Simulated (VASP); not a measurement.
# CdO (Fm-3m) in VASP: a series of runs

CdO is run at these levels: r2SCAN, PBE; tasks: single point.

Program: VASP 6.6.1. These are calculated values, not measurements. Logs are shortened: lines on timing, memory, paths and dates and some standing lists are left out, and cuts for length are marked.

**1. The cell of the first run**

The structure is cubic, space group Fm-3m (No. 225). Conventional cell: a = 4.610 Å, b = 4.610 Å, c = 4.610 Å, α = 90.00°, β = 90.00°, γ = 90.00°. Within 3.0 Å of Cd (site symmetry m-3m) lie 6 O at 2.30 Å. Within 3.0 Å of O (site symmetry m-3m) lie 6 Cd at 2.30 Å.

**2. Single point, r2SCAN (12.25 Å³/atom)**

POSCAR

```
CdO
1.0
    0.0000000000      2.3049700720      2.3049700720
    2.3049700720      0.0000000000      2.3049700720
    2.3049700720      2.3049700720      0.0000000000
Cd O
1 1
Direct
    0.0000000000      0.0000000000      0.0000000000
    0.5000000000      0.5000000000      0.5000000000
```

INCAR.step1

```
PREC = Accurate ; ENCUT = 770
ISMEAR = -1 ; SIGMA = 0.02
LREAL = False ; LASPH = True
NELM = 120 ; NBANDS = 20
GGA = PE ; ALGO = Normal
EDIFF = 1E-5 ; LWAVE = True
LCHARG = False ; GGA_COMPAT = False
```

INCAR.step2

```
PREC = Accurate ; ENCUT = 770
EDIFF = 1E-6 ; ISMEAR = -1
SIGMA = 0.02 ; LREAL = False
LASPH = True ; NELM = 120
ALGO = Normal ; ISIF = 2
LWAVE = False ; LCHARG = False
METAGGA = R2SCAN ; LMIXTAU = True
NBANDS = 20 ; ISTART = 1
GGA_COMPAT = False
```

KPOINTS

```
regular mesh
0
Gamma
  8 8 8
```

Potentials or basis: VASP PAW PBE potentials, release 64 (Cd_sv_GW, O).

Command:

```bash
$ cat potpaw_PBE.64/Cd_sv_GW/POTCAR potpaw_PBE.64/O/POTCAR > POTCAR
$ cp INCAR.step1 INCAR
$ mpirun -np 1 vasp_std > vasp.out
$ cp INCAR.step2 INCAR
$ mpirun -np 1 vasp_std > vasp.out
```

OUTCAR:

```text
PREC = Accurate
   ENCUT = 770
   EDIFF = 1E-6
   ISMEAR = -1
   LREAL = False
   LASPH = True
   NELM = 120
   ISIF = 2
   METAGGA = R2SCAN
   ISTART = 1

 ion  position               nearest neighbor table
   1  0.000  0.000  0.000-   2 2.30   2 2.30   2 2.30   2 2.30   2 2.30   2 2.30
   2  0.500  0.500  0.500-   1 2.30   1 2.30   1 2.30   1 2.30   1 2.30   1 2.30

  LATTYP: Found a face centered cubic cell.
 ALAT       =     4.6099401440

  Lattice vectors:

 A1 = (   0.0000000000,   2.3049700720,   2.3049700720)
 A2 = (   2.3049700720,   0.0000000000,   2.3049700720)
 A3 = (   2.3049700720,   2.3049700720,   0.0000000000)

Analysis of symmetry for initial positions (statically):
=====================================================================
 Subroutine PRICEL returns:
 Original cell was already a primitive cell.

 Routine SETGRP: Setting up the symmetry group for a
 face centered cubic supercell.

 Subroutine GETGRP returns: Found 48 space group operations
 (whereof 48 operations were pure point group operations)
 out of a pool of 48 trial point group operations.

The static configuration has the point symmetry O_h .

Analysis of symmetry for dynamics (positions and initial velocities):
=====================================================================
 Subroutine PRICEL returns:
 Original cell was already a primitive cell.

 Routine SETGRP: Setting up the symmetry group for a
 face centered cubic supercell.

 Subroutine GETGRP returns: Found 48 space group operations
 (whereof 48 operations were pure point group operations)
 out of a pool of 48 trial point group operations.

The dynamic configuration has the point symmetry O_h .

 Subroutine INISYM returns: Found 48 space group operations
 (whereof 48 operations are pure point group operations),
 and found     1 'primitive' translations

----------------------------------------------------------------------------------------

                                     Primitive cell

  volume of cell :      24.4921

  direct lattice vectors                    reciprocal lattice vectors
     0.000000000  2.304970072  2.304970072    -0.216922556  0.216922556  0.216922556
     2.304970072  0.000000000  2.304970072     0.216922556 -0.216922556  0.216922556
     2.304970072  2.304970072  0.000000000     0.216922556  0.216922556 -0.216922556

  length of vectors
     3.259719937  3.259719937  3.259719937     0.375720889  0.375720889  0.375720889

  position of ions in fractional coordinates (direct lattice)
     0.000000000  0.000000000  0.000000000
     0.500000000  0.500000000  0.500000000

  ion indices of the primitive-cell ions
   primitive index   ion index
                 1           1
                 2           2

----------------------------------------------------------------------------------------

 KPOINTS: regular mesh

Automatic generation of k-mesh.
 Grid dimensions read from file:
 generate k-points for:    8    8    8

 Generating k-lattice:

  Cartesian coordinates                     Fractional coordinates (reciprocal lattice)
    -0.027115320  0.027115320  0.027115320     0.125000000  0.000000000  0.000000000
     0.027115320 -0.027115320  0.027115320     0.000000000  0.125000000  0.000000000
     0.027115320  0.027115320 -0.027115320     0.000000000  0.000000000  0.125000000

  Length of vectors
     0.046965111  0.046965111  0.046965111

  Shift w.r.t. Gamma in fractional coordinates (k-lattice)
     0.000000000  0.000000000  0.000000000

 Subroutine IBZKPT returns following result:
 ===========================================

 Found     29 irreducible k-points:

 Following reciprocal coordinates:
            Coordinates               Weight
  0.000000  0.000000  0.000000      1.000000
  0.125000  0.000000  0.000000      8.000000
  0.250000  0.000000  0.000000      8.000000
  0.375000  0.000000  0.000000      8.000000
  0.500000  0.000000  0.000000      4.000000
  0.125000  0.125000  0.000000      6.000000
[... 16 lines left out ...]
  0.500000  0.250000  0.125000     48.000000
 -0.375000  0.250000  0.125000     24.000000
 [... further k-points ...]
   k-points           NKPTS =     29   k-points in BZ     NKDIM =     29   number of bands    NBANDS=     20
   number of dos      NEDOS =    301   number of ions     NIONS =      2
   total plane-waves  NPLWV =  27000
   dimension x,y,z NGX =    30 NGY =   30 NGZ =   30
   dimension x,y,z NGXF=    60 NGYF=   60 NGZF=   60
   ions per type =               1   1
   NGX,Y,Z   is equivalent  to a cutoff of  15.30, 15.30, 15.30 a.u.
   NGXF,Y,Z  is equivalent  to a cutoff of  30.60, 30.60, 30.60 a.u.
 SYSTEM =  unknown system
   PREC   = accura    normal or accurate (medium, high low for compatibility)
   ISTART =      1    job   : 0-new  1-cont  2-samecut
   ICHARG =      0    charge: 1-file 2-atom 10-const
   ISPIN  =      1    spin polarized calculation?
   LNONCOLLINEAR =      F non collinear calculations
   LSORBIT =      F    spin-orbit coupling
   LASPH  =      T    aspherical Exc in radial PAW
   ENCUT  =  770.0 eV  56.59 Ry    7.52 a.u.   7.38  7.38  7.38*2*pi/ulx,y,z
   NELM   =    120;   NELMIN=  2; NELMDL=  0     # of ELM steps
   EDIFF  = 0.1E-05   stopping-criterion for ELM
   LREAL  =      F    real-space projection
   EDIFFG = 0.1E-04   stopping-criterion for IOM
   NSW    =      0    number of steps for IOM
   IBRION =     -1    ionic relax: 0-MD 1-quasi-New 2-CG
   NFREE  =      0    steps in history (QN), initial steepest desc. (CG)
   ISIF   =      2    stress and relaxation
   ISYM   =      2    0-nonsym 1-usesym 2-fastsym
   POTIM  = 0.5000    time-step for ionic-motion
   TEBEG  =    0.0;   TEEND  =   0.0 temperature during run
   PSTRESS=    0.0 pullay stress
   NELECT =      26.0000    total number of electrons
   NUPDOWN=      -1.0000    fix difference up-down
   EMIN   =  10.00;   EMAX   =-10.00  energy-range for DOS
   EFERMI =   0.00;   METHOD = LEGACY
   ISMEAR =    -1;   SIGMA  =   0.02  broadening in eV -4-tet -1-fermi 0-gaus
   EFERMI_NEDOS =   21; number of points for ismear=-14 and -15
   IALGO  =     38    algorithm
   IMIX   =      4    mixing-type and parameters
     AMIX     =   0.40;   BMIX     =  1.00
     AMIX_MAG =   1.60;   BMIX_MAG =  1.00
  volume/ion in A,a.u.               =      12.25        82.64
  Fermi-wavevector in a.u.,A,eV,Ry     =   1.670029  3.155897 37.946602  2.788997
  Thomas-Fermi vector in A             =   2.755598
   LORBIT       =      0    0 simple, 1 ext, 2 COOP (PROOUT), +10 PAW based schemes
   METAGGA = R2SCAN    functional components
   LHFCALC =     F    Hartree Fock is set to
   AEXX    =    0.0000 exact exchange contribution
   IVDW    =     0    specifies the selected vdW correction
   LEPSILON=     F    determine dielectric tensor
   LRPA    =     F    only Hartree local field effects (RPA)
 non-spin polarized calculation
  energy-cutoff  :      770.00
  volume of cell :       24.49
 maximum number of plane-waves:      1243
 NGX is ok and might be reduce to    30

 number of electron      26.0000005 magnetization

 Free energy of the ion-electron system (eV)
  ---------------------------------------------------
  ext. energy  EPLUGINS =         0.00000000
  ---------------------------------------------------
  free energy    TOTEN  =       -28.62418575 eV

  energy without entropy =      -28.62417686  energy(sigma->0) =      -28.62418131

 E-fermi :   5.5310     XC(G=0): -12.9317

 val. band max:        5.3904907483   @ k =   0.5000   0.0000   0.0000
 cond. band min:       5.6273993458   @ k =   0.0000   0.0000   0.0000
 fundamental gap:      0.2369085975
 Fermi energy:         5.5310078377

 k-point     1 :       0.0000    0.0000    0.0000
  band No.  band energies     occupation
      1     -97.8277      2.00000
      2     -58.0131      2.00000
      3     -58.0131      2.00000
      4     -58.0131      2.00000
      5     -13.3419      2.00000
      6      -1.6399      2.00000
[... 12 lines left out ...]
     19      25.5944      0.00000
     20      25.5944      0.00000

 k-point     2 :       0.1250    0.0000    0.0000
  band No.  band energies     occupation
      1     -97.8274      2.00000
      2     -58.0162      2.00000
      3     -58.0135      2.00000
      4     -58.0135      2.00000
      5     -13.2274      2.00000
      6      -1.7207      2.00000
[... 12 lines left out ...]
     19      25.5958      0.00000
     20      25.5958      0.00000

 k-point     3 :       0.2500    0.0000    0.0000
  band No.  band energies     occupation
      1     -97.8269      2.00000
      2     -58.0240      2.00000
      3     -58.0147      2.00000
      4     -58.0147      2.00000
      5     -12.9371      2.00000
      6      -2.0338      2.00000
[... 12 lines left out ...]
     19      26.3660      0.00000
     20      26.3660      0.00000

 k-point     4 :       0.3750    0.0000    0.0000
  band No.  band energies     occupation
      1     -97.8263      2.00000
      2     -58.0317      2.00000
      3     -58.0158      2.00000
      4     -58.0158      2.00000
      5     -12.6234      2.00000
      6      -2.5153      2.00000
[... 12 lines left out ...]
     19      27.7805      0.00000
     20      27.7805      0.00000

 k-point     5 :       0.5000    0.0000    0.0000
  band No.  band energies     occupation
      1     -97.8261      2.00000
      2     -58.0349      2.00000
      3     -58.0163      2.00000
      4     -58.0163      2.00000
      5     -12.4853      2.00000
      6      -2.7542      2.00000
[... 12 lines left out ...]
     19      27.4751      0.00000
     20      29.2684      0.00000

 k-point     6 :       0.1250    0.1250    0.0000
  band No.  band energies     occupation
      1     -97.8273      2.00000
      2     -58.0160      2.00000
      3     -58.0143      2.00000
      4     -58.0143      2.00000
      5     -13.1968      2.00000
      6      -1.7169      2.00000
[... 12 lines left out ...]
     19      25.6302      0.00000
     20      28.2591      0.00000

 k-point     7 :       0.2500    0.1250    0.0000
  band No.  band energies     occupation
      1     -97.8269      2.00000
      2     -58.0218      2.00000
      3     -58.0157      2.00000
      4     -58.0152      2.00000
      5     -12.9852      2.00000
      6      -2.0338      2.00000
[... 12 lines left out ...]
     19      26.3486      0.00000
     20      28.7924      0.00000
[... 277 lines left out ...]
 k-point    20 :      -0.3750    0.3750    0.0000
  band No.  band energies     occupation
      1     -97.8257      2.00000
      2     -58.0300      2.00000
      3     -58.0261      2.00000
      4     -58.0199      2.00000
      5     -12.5677      2.00000
      6      -2.1457      2.00000
[... 12 lines left out ...]
     19      27.9276      0.00000
     20      31.4018      0.00000

 k-point    21 :       0.5000    0.5000    0.0000
  band No.  band energies     occupation
      1     -97.8256      2.00000
      2     -58.0333      2.00000
      3     -58.0216      2.00000
      4     -58.0216      2.00000
      5     -12.6695      2.00000
      6      -2.1506      2.00000
[... 12 lines left out ...]
     19      30.6365      0.00000
     20      31.2225      0.00000

 k-point    22 :       0.3750    0.2500    0.1250
  band No.  band energies     occupation
      1     -97.8265      2.00000
      2     -58.0258      2.00000
      3     -58.0188      2.00000
      4     -58.0161      2.00000
      5     -12.7964      2.00000
      6      -2.1942      2.00000
[... 12 lines left out ...]
     19      28.0165      0.00000
     20      28.9727      0.00000

 k-point    23 :       0.5000    0.2500    0.1250
  band No.  band energies     occupation
      1     -97.8260      2.00000
      2     -58.0301      2.00000
      3     -58.0212      2.00000
      4     -58.0175      2.00000
      5     -12.6018      2.00000
      6      -2.2695      2.00000
[... 12 lines left out ...]
     19      27.4904      0.00000
     20      28.8599      0.00000

 k-point    24 :      -0.3750    0.2500    0.1250
  band No.  band energies     occupation
      1     -97.8259      2.00000
      2     -58.0320      2.00000
      3     -58.0219      2.00000
      4     -58.0182      2.00000
      5     -12.5193      2.00000
      6      -2.3530      2.00000
[... 12 lines left out ...]
     19      26.3285      0.00000
     20      29.4786      0.00000

 [... further k-points ...]

------------------------ aborting loop because EDIFF is reached ----------------------------------------

  FORCE on cell =-STRESS in cart. coord.  units (eV):
  Direction    XX          YY          ZZ          XY          YZ          ZX
  --------------------------------------------------------------------------------------
  -------------------------------------------------------------------------------------
  Total        1.5582696      1.5582696      1.5582696     -0.0000000     -0.0000000      0.0000000
  in kB      101.9359328    101.9359328    101.9359328     -0.0000000     -0.0000000      0.0000000
  external PRESSURE =     101.9359328 kB  Pullay stress =       0.0000000 kB

 VOLUME and BASIS-vectors are now :
 -----------------------------------------------------------------------------
  energy-cutoff  :      770.00
  volume of cell :       24.49
      direct lattice vectors                 reciprocal lattice vectors
     0.000000000  2.304970072  2.304970072    -0.216922556  0.216922556  0.216922556
     2.304970072  0.000000000  2.304970072     0.216922556 -0.216922556  0.216922556
     2.304970072  2.304970072  0.000000000     0.216922556  0.216922556 -0.216922556

 POSITION                                       TOTAL-FORCE (eV/Angst)
 -----------------------------------------------------------------------------------
      0.00000      0.00000      0.00000        -0.000000     -0.000000     -0.000000
      2.30497      2.30497      2.30497         0.000000      0.000000      0.000000
 -----------------------------------------------------------------------------------
    total drift:                               -0.000000      0.000000      0.000000

  FREE ENERGIE OF THE ION-ELECTRON SYSTEM (eV)
  ---------------------------------------------------
  free  energy   TOTEN  =       -28.6241857543 eV

  energy  without entropy=      -28.6241768622  energy(sigma->0) =      -28.62418131
```

It took 2.6 min on 1 thread of AMD EPYC 7R43 (Zen 3), shared host; peak memory 0.16 GiB.

Results:

- Free energy: -28.6242 eV
- Pressure: 10.2 GPa
- Band gap on the k mesh: 0.24 eV (least direct gap 1.86 eV)

Caveat: the cell stands under pressure; semilocal functionals underestimate gaps, and a narrow one can read as zero; the PAW data sets were made with another functional, which shifts forces and pressure a little. A k mesh can miss the band edges.

(Continued in part 2 of 2.)

The gap in the log of VASP goes by the Fermi energy; the results here count the filled bands.